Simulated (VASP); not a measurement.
The system is NaCl.

```
Na Cl
1.0
     2.86000    0.00000    0.00000
     0.00000    2.86000    0.00000
     0.00000    0.00000    2.86000
Na Cl
1 1
Direct
  0.00000 0.00000 0.00000
  0.50000 0.50000 0.50000
```

Base run:

```yaml
Program: VASP 6.6.1
Functional: PBE
Potentials_or_basis: VASP PAW PBE potentials, release 64 (Na_pv, Cl)
Cutoff: 500 eV
k_mesh: 7 × 7 × 7
Occupations: fermi-dirac, width 0.03 eV
Spin: no spin polarisation
```

Its results: band gap on the k mesh 4.99 eV; pressure 65.1 GPa.

Question: The run is repeated on the same cell with these changes: k mesh from 7 × 7 × 7 to 13 × 13 × 13. What comes out?

Answer: Band gap on the k mesh 4.59 eV; pressure 65.1 GPa.

Caveats: the cell stands under pressure; an odd mesh through Γ misses points on the zone boundary, where band edges can lie.

Of two timed runs behind this (PBE single point; inputs of 2 atoms), the shorter took 3.5 s of wall time and the longer 14 s, on one MPI rank of AMD EPYC 9R45 (Zen 5). Launch command: `mpirun -np 1 vasp_std > vasp.out`. The hosts were shared with other jobs.
